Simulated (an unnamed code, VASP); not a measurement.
**Two plane-wave programs on BP**

Contents of INCAR:

```
ALGO     = Normal         # electronic algorithm
EDIFF    = 1E-6           # SCF threshold, eV
ENCUT    = 500            # plane-wave cutoff, eV
GGA      = CA             # functional
GGA_COMPAT= F            
ISIF     = 2              # what is computed and relaxed
ISMEAR   = 0              # smearing method
LASPH    = T              # aspherical terms in the spheres
LCHARG   = F              # write CHGCAR
LREAL    = F              # projectors in reciprocal space
LWAVE    = F              # write WAVECAR
NBANDS   = 11             # bands
NELM     = 120            # most SCF steps
PREC     = Accurate       # precision mode
SIGMA    = 0.02           # smearing width, eV
```

Contents of KPOINTS:

```
k-points
0
Gamma
  10 10 10
```

Contents of POSCAR:

```
BP
1.0
    0.0000000000      2.2453790265      2.2453790265
    2.2453790265      0.0000000000      2.2453790265
    2.2453790265      2.2453790265      0.0000000000
B P
1 1
Direct
    0.0000000000      0.0000000000      0.0000000000
    0.2500000000      0.2500000000      0.2500000000
```

Input for the unnamed code:

```yaml
crystal:
  lattice:
    - [0.0, 2.2453790265, 2.2453790265]
    - [2.2453790265, 0.0, 2.2453790265]
    - [2.2453790265, 2.2453790265, 0.0]
  atoms:
    - { symbol: B, position: [0.0, 0.0, 0.0] }
    - { symbol: P, position: [0.25, 0.25, 0.25] }
basis:
  ecutwfc: 420
kpoints:
  mp_grid: { grid: [10, 10, 10] }
  band_path:
    path:
      - [[0.0, 0.0, 0.0], [-0.5, -0.5, 0.0], [-0.375, -0.375, 0.25]]
      - [[-0.375, 0.0, 0.375], [0.0, 0.0, 0.0], [0.0, 0.0, 0.5], [-0.5, -0.25, 0.25], [-0.5, -0.5, 0.0]]
    npoints: 10
hamiltonian:
  xc: lda
  pseudopotentials: { kind: paw, paw: { folder: soft_1 } }
scf:
  occupations: { method: gaussian, width: 0.02 }
  n_extra_bands: 7
output:
  forces: true
  stress: true
  eigenvalues: true
  write_density: true
  write_potential: true
  elf: true
  volumetric_format: npy
```

Alike in both runs: task single point; functional LDA; k mesh 10 × 10 × 10; occupations gaussian, width 0.02 eV; no spin polarisation.

|  | VASP | unnamed code |
| --- | --- | --- |
| version | VASP 6.6.1 | unnamed code |
| potentials or method | VASP PAW LDA potentials, release 64 (B, P), cutoff 500 eV | scalar-relativistic, plane waves, PAW |
| valence electrons in the cell | 8 | 8 |

```csv
,VASP,unnamed code,unnamed code less VASP
gap on the k mesh at the Fermi level (eV),1.15,1.15,-0.001
least direct gap on the mesh (eV),3.43,3.43,-0.003
pressure (GPa),-0.1,0.0,+0.12
```

LDA's correlation is that of Perdew and Zunger in VASP and of Perdew and Wang (1992) in the unnamed code.

Run times:

|  | unnamed code | VASP |
| --- | --- | --- |
| wall time | 1 s | not given |
| run on | 4 threads | 1 core |
| processor | Intel Xeon Platinum 8488C (Sapphire Rapids) | Intel Xeon 8259CL |
| launch command | `dft run input.yaml --threads 4 --pin off --max-ram 10240MiB --backend cpu --events-out ev --progress --plain --runs-dir out` | `mpirun -np 1 vasp_std > vasp.out` |

Each run was timed once on a host shared with other jobs, which can slow it. A time includes anything else that the run computed. The unnamed code was a development build. These times show the scale of the cost.
